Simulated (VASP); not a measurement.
# MoS2 (P6_3/mmc) in VASP: further runs

MoS2 is run at these levels: PBEsol; tasks: single point.

Everything below comes from runs of VASP 6.6.1. Logs are shortened: lines on timing, memory, paths and dates and some standing lists are left out, and cuts for length are marked.

## 1. The cell of the first run

Symmetry: P6_3/mmc, No. 194, hexagonal system. The conventional cell has a = 3.110 Å, b = 3.110 Å, c = 13.073 Å, α = 90.00°, β = 90.00°, γ = 120.00°. Mo (site symmetry -6m2) has 6 S at 2.42 Å and 6 Mo at 3.11 Å within 3.2 Å. Within 3.3 Å of S (site symmetry 3m) lie 3 Mo at 2.42 Å and 7 S at 3.11 to 3.24 Å.

## 2. Single point, PBEsol

INCAR

```
ALGO = Normal ; EDIFF = 1E-7
ENCUT = 520 ; GGA = PS
ISIF = 2 ; ISMEAR = 1
LASPH = T ; LCHARG = F
LREAL = F ; LWAVE = F
NBANDS = 35 ; NELM = 100
PREC = Accurate ; SIGMA = 0.171
```

KPOINTS

```
k-points
0
Gamma
  12 12 2
```

POSCAR

```
MoS2
1.0
    3.1102000000      0.0000000000      0.0000000000
   -1.5551000000      2.6935122108      0.0000000000
    0.0000000000      0.0000000000     13.0731000000
Mo S
2 4
Direct
    0.3333333333      0.6666666667      0.2500000000
    0.6666666667      0.3333333333      0.7500000000
    0.3333333333      0.6666666667      0.6259932117
    0.6666666667      0.3333333333      0.1259932117
    0.3333333333      0.6666666667      0.8740067883
    0.6666666667      0.3333333333      0.3740067883
```

Potentials or basis: VASP PAW PBE potentials, release 64 (Mo_sv, S).

Command:

```
cat potpaw_PBE.64/Mo_sv/POTCAR potpaw_PBE.64/S/POTCAR > POTCAR
mpirun -np 1 vasp_std > vasp.out
```

OUTCAR:

```text
EDIFF = 1E-7
   ENCUT = 520
   GGA = PS
   ISIF = 2
   ISMEAR = 1
   LASPH = T
   LREAL = F
   NELM = 100
   PREC = Accurate

 ion  position               nearest neighbor table
   1  0.333  0.667  0.250-   4 2.42   6 2.42   4 2.42   6 2.42   4 2.42   6 2.42
   2  0.667  0.333  0.750-   3 2.42   5 2.42   3 2.42   5 2.42   3 2.42   5 2.42
   3  0.333  0.667  0.626-   2 2.42   2 2.42   2 2.42
   4  0.667  0.333  0.126-   1 2.42   1 2.42   1 2.42
   5  0.333  0.667  0.874-   2 2.42   2 2.42   2 2.42
   6  0.667  0.333  0.374-   1 2.42   1 2.42   1 2.42

  LATTYP: Found a hexagonal cell.
 ALAT       =     3.1102000000
 C/A-ratio  =     4.2032988232

  Lattice vectors:

 A1 = (   3.1102000000,   0.0000000000,   0.0000000000)
 A2 = (  -1.5551000000,   2.6935122108,   0.0000000000)
 A3 = (   0.0000000000,   0.0000000000,  13.0731000000)

Analysis of symmetry for initial positions (statically):
=====================================================================
 Subroutine PRICEL returns:
 Original cell was already a primitive cell.

 Routine SETGRP: Setting up the symmetry group for a
 hexagonal supercell.

 Subroutine GETGRP returns: Found 24 space group operations
 (whereof 12 operations were pure point group operations)
 out of a pool of 24 trial point group operations.

The static configuration has the point symmetry D_3d.
 The point group associated with its full space group is D_6h.

Analysis of symmetry for dynamics (positions and initial velocities):
=====================================================================
 Subroutine PRICEL returns:
 Original cell was already a primitive cell.

 Routine SETGRP: Setting up the symmetry group for a
 hexagonal supercell.

 Subroutine GETGRP returns: Found 24 space group operations
 (whereof 12 operations were pure point group operations)
 out of a pool of 24 trial point group operations.

The dynamic configuration has the point symmetry D_3d.
 The point group associated with its full space group is D_6h.

 Subroutine INISYM returns: Found 24 space group operations
 (whereof 12 operations are pure point group operations),
 and found     1 'primitive' translations

----------------------------------------------------------------------------------------

                                     Primitive cell

  volume of cell :     109.5181

  direct lattice vectors                    reciprocal lattice vectors
     3.110200000  0.000000000  0.000000000     0.321522732  0.185631236  0.000000000
    -1.555100000  2.693512211  0.000000000     0.000000000  0.371262471  0.000000000
     0.000000000  0.000000000 13.073100000     0.000000000  0.000000000  0.076492951

  length of vectors
     3.110200000  3.110200000 13.073100000     0.371262471  0.371262471  0.076492951

  position of ions in fractional coordinates (direct lattice)
     0.333333333  0.666666667  0.250000000
     0.666666667  0.333333333  0.750000000
     0.333333333  0.666666667  0.625993212
     0.666666667  0.333333333  0.125993212
     0.333333333  0.666666667  0.874006788
     0.666666667  0.333333333  0.374006788

  ion indices of the primitive-cell ions
   primitive index   ion index
                 1           1
                 2           2
                 3           3
                 4           4
                 5           5
                 6           6

----------------------------------------------------------------------------------------

 KPOINTS: k-points

Automatic generation of k-mesh.
 Grid dimensions read from file:
 generate k-points for:   12   12    2

 Generating k-lattice:

  Cartesian coordinates                     Fractional coordinates (reciprocal lattice)
     0.026793561  0.015469270  0.000000000     0.083333333  0.000000000  0.000000000
     0.000000000  0.030938539  0.000000000     0.000000000  0.083333333  0.000000000
     0.000000000  0.000000000  0.038246476     0.000000000  0.000000000  0.500000000

  Length of vectors
     0.030938539  0.030938539  0.038246476

  Shift w.r.t. Gamma in fractional coordinates (k-lattice)
     0.000000000  0.000000000  0.000000000

 Subroutine IBZKPT returns following result:
 ===========================================

 Found     38 irreducible k-points:

 Following reciprocal coordinates:
            Coordinates               Weight
  0.000000  0.000000  0.000000      1.000000
  0.083333 -0.000000  0.000000      6.000000
  0.166667  0.000000  0.000000      6.000000
  0.250000  0.000000  0.000000      6.000000
  0.333333 -0.000000  0.000000      6.000000
  0.416667 -0.000000  0.000000      6.000000
[... 16 lines left out ...]
  0.250000  0.000000  0.500000      6.000000
  0.333333 -0.000000  0.500000      6.000000
 [... further k-points ...]
   k-points           NKPTS =     38   k-points in BZ     NKDIM =     38   number of bands    NBANDS=     35
   number of dos      NEDOS =    301   number of ions     NIONS =      6
   total plane-waves  NPLWV =  56448
   dimension x,y,z NGX =    24 NGY =   24 NGZ =   98
   dimension x,y,z NGXF=    48 NGYF=   48 NGZF=  196
   ions per type =               2   4
   NGX,Y,Z   is equivalent  to a cutoff of  12.83, 12.83, 12.46 a.u.
   NGXF,Y,Z  is equivalent  to a cutoff of  25.66, 25.66, 24.92 a.u.
 SYSTEM =  unknown system
   PREC   = accura    normal or accurate (medium, high low for compatibility)
   ISTART =      0    job   : 0-new  1-cont  2-samecut
   ICHARG =      2    charge: 1-file 2-atom 10-const
   ISPIN  =      1    spin polarized calculation?
   LNONCOLLINEAR =      F non collinear calculations
   LSORBIT =      F    spin-orbit coupling
   LASPH  =      T    aspherical Exc in radial PAW
   ENCUT  =  520.0 eV  38.22 Ry    6.18 a.u.   5.78  5.78 24.31*2*pi/ulx,y,z
   NELM   =    100;   NELMIN=  2; NELMDL= -5     # of ELM steps
   EDIFF  = 0.1E-06   stopping-criterion for ELM
   LREAL  =      F    real-space projection
   EDIFFG = 0.1E-05   stopping-criterion for IOM
   NSW    =      0    number of steps for IOM
   IBRION =     -1    ionic relax: 0-MD 1-quasi-New 2-CG
   NFREE  =      0    steps in history (QN), initial steepest desc. (CG)
   ISIF   =      2    stress and relaxation
   ISYM   =      2    0-nonsym 1-usesym 2-fastsym
   POTIM  = 0.5000    time-step for ionic-motion
   TEBEG  =    0.0;   TEEND  =   0.0 temperature during run
   PSTRESS=    0.0 pullay stress
   NELECT =      52.0000    total number of electrons
   NUPDOWN=      -1.0000    fix difference up-down
   EMIN   =  10.00;   EMAX   =-10.00  energy-range for DOS
   EFERMI =   0.00;   METHOD = LEGACY
   ISMEAR =     1;   SIGMA  =   0.17  broadening in eV -4-tet -1-fermi 0-gaus
   EFERMI_NEDOS =   21; number of points for ismear=-14 and -15
   IALGO  =     38    algorithm
   IMIX   =      4    mixing-type and parameters
     AMIX     =   0.40;   BMIX     =  1.00
     AMIX_MAG =   1.60;   BMIX_MAG =  1.00
  volume/ion in A,a.u.               =      18.25       123.18
  Fermi-wavevector in a.u.,A,eV,Ry     =   1.277166  2.413494 22.193182  1.631153
  Thomas-Fermi vector in A             =   2.409781
   LORBIT       =      0    0 simple, 1 ext, 2 COOP (PROOUT), +10 PAW based schemes
   GGA     = PS    functional components
   LHFCALC =     F    Hartree Fock is set to
   AEXX    =    0.0000 exact exchange contribution
   IVDW    =     0    specifies the selected vdW correction
   LEPSILON=     F    determine dielectric tensor
   LRPA    =     F    only Hartree local field effects (RPA)
 non-spin polarized calculation
 Methfessel and Paxton  Order N= 1 SIGMA  =   0.17
  energy-cutoff  :      520.00
  volume of cell :      109.52
 maximum number of plane-waves:      2972
 NGX is ok and might be reduce to    24

 number of electron      52.0000006 magnetization

 Free energy of the ion-electron system (eV)
  ---------------------------------------------------
  ext. energy  EPLUGINS =         0.00000000
  ---------------------------------------------------
  free energy    TOTEN  =       -46.78586925 eV

  energy without entropy =      -46.78785648  energy(sigma->0) =      -46.78653166

 E-fermi :   6.6587     XC(G=0): -10.8211

 val. band max:        6.6485156810   @ k =   0.0000   0.0000   0.0000
 cond. band min:       7.8409068920   @ k =   0.1667   0.1667   0.0000
 fundamental gap:      1.1923912110
 Fermi energy:         6.6586988381

 k-point     1 :       0.0000    0.0000    0.0000
  band No.  band energies     occupation
      1     -54.2457      2.00000
      2     -54.2457      2.00000
      3     -28.4608      2.00000
      4     -28.4608      2.00000
      5     -28.1476      2.00000
      6     -28.1476      2.00000
[... 27 lines left out ...]
     34       9.5636     -0.00000
     35      12.8866      0.00000

 k-point     2 :       0.0833   -0.0000    0.0000
  band No.  band energies     occupation
      1     -54.2424      2.00000
      2     -54.2424      2.00000
      3     -28.4547      2.00000
      4     -28.4546      2.00000
      5     -28.1793      2.00000
      6     -28.1793      2.00000
[... 27 lines left out ...]
     34       9.5958     -0.00000
     35      13.3792      0.00000

 k-point     3 :       0.1667    0.0000    0.0000
  band No.  band energies     occupation
      1     -54.2332      2.00000
      2     -54.2332      2.00000
      3     -28.4378      2.00000
      4     -28.4378      2.00000
      5     -28.2653      2.00000
      6     -28.2653      2.00000
[... 27 lines left out ...]
     34      10.0054     -0.00000
     35      14.1366      0.00000

 k-point     4 :       0.2500    0.0000    0.0000
  band No.  band energies     occupation
      1     -54.2207      2.00000
      2     -54.2207      2.00000
      3     -28.4147      2.00000
      4     -28.4146      2.00000
      5     -28.3809      2.00000
      6     -28.3809      2.00000
[... 27 lines left out ...]
     34      10.4073      0.00000
     35      14.2524      0.00000

 k-point     5 :       0.3333   -0.0000    0.0000
  band No.  band energies     occupation
      1     -54.2081      2.00000
      2     -54.2081      2.00000
      3     -28.4947      2.00000
      4     -28.4946      2.00000
      5     -28.3914      2.00000
      6     -28.3914      2.00000
[... 638 lines left out ...]
 k-point    22 :       0.1667    0.0000    0.5000
  band No.  band energies     occupation
      1     -54.2332      2.00000
      2     -54.2332      2.00000
      3     -28.4378      2.00000
      4     -28.4378      2.00000
      5     -28.2653      2.00000
      6     -28.2653      2.00000
[... 27 lines left out ...]
     34       9.9642     -0.00000
     35      14.3943      0.00000

 k-point    23 :       0.2500    0.0000    0.5000
  band No.  band energies     occupation
      1     -54.2207      2.00000
      2     -54.2207      2.00000
      3     -28.4147      2.00000
      4     -28.4147      2.00000
      5     -28.3809      2.00000
      6     -28.3809      2.00000
[... 27 lines left out ...]
     34      10.3354      0.00000
     35      14.3435      0.00000

 k-point    24 :       0.3333   -0.0000    0.5000
  band No.  band energies     occupation
      1     -54.2081      2.00000
      2     -54.2081      2.00000
      3     -28.4947      2.00000
      4     -28.4947      2.00000
      5     -28.3914      2.00000
      6     -28.3914      2.00000
[... 27 lines left out ...]
     34      10.5809      0.00000
     35      13.7935      0.00000

 [... further k-points ...]

------------------------ aborting loop because EDIFF is reached ----------------------------------------

  FORCE on cell =-STRESS in cart. coord.  units (eV):
  Direction    XX          YY          ZZ          XY          YZ          ZX
  --------------------------------------------------------------------------------------
  -------------------------------------------------------------------------------------
  Total       -0.1766324     -0.1766324     -6.2669177      0.0000000      0.0000000      0.0000000
  in kB       -2.5840154     -2.5840154    -91.6808704      0.0000000      0.0000000      0.0000000
  external PRESSURE =     -32.2829671 kB  Pullay stress =       0.0000000 kB

 VOLUME and BASIS-vectors are now :
 -----------------------------------------------------------------------------
  energy-cutoff  :      520.00
  volume of cell :      109.52
      direct lattice vectors                 reciprocal lattice vectors
     3.110200000  0.000000000  0.000000000     0.321522732  0.185631236  0.000000000
    -1.555100000  2.693512211  0.000000000     0.000000000  0.371262471  0.000000000
     0.000000000  0.000000000 13.073100000     0.000000000  0.000000000  0.076492951

 POSITION                                       TOTAL-FORCE (eV/Angst)
 -----------------------------------------------------------------------------------
     -0.00000      1.79567      3.26828         0.000000     -0.000000      0.000000
      1.55510      0.89784      9.80483        -0.000000      0.000000      0.000000
     -0.00000      1.79567      8.18367         0.000000      0.000000      0.919246
      1.55510      0.89784      1.64712         0.000000     -0.000000      0.919246
     -0.00000      1.79567     11.42598         0.000000      0.000000     -0.919246
      1.55510      0.89784      4.88943        -0.000000      0.000000     -0.919246
 -----------------------------------------------------------------------------------
    total drift:                                0.000000     -0.000000      0.000000

  FREE ENERGIE OF THE ION-ELECTRON SYSTEM (eV)
  ---------------------------------------------------
  free  energy   TOTEN  =       -46.7858692520 eV

  energy  without entropy=      -46.7878564782  energy(sigma->0) =      -46.78653166
```

Run time: 92 s. Hardware: 1 thread of Intel Xeon Platinum 8488C (Sapphire Rapids), shared host; peak memory 0.29 GiB.

Results:

```
Free energy            : -46.7859 eV
Pressure               : -3.2 GPa
Largest force          : 0.919 eV/Å
Band gap on the k mesh : 1.19 eV (least direct gap 1.95 eV)
```

Forces in eV/Å, atoms in the order of the input:
```
Mo   0.000  0.000  0.000
Mo   0.000  0.000  0.000
S    0.000  0.000  0.919
S    0.000  0.000  0.919
S    0.000  0.000 -0.919
S    0.000  0.000 -0.919
```

Caveat: the stress differs along the axes, from -9 to -0 GPa; the PAW data sets were made with another functional, which shifts forces and pressure a little; this functional lacks dispersion, which binds layers or chains, so the pressure and a relaxed spacing across them are unreliable.

(Continued in part 2 of 2.)
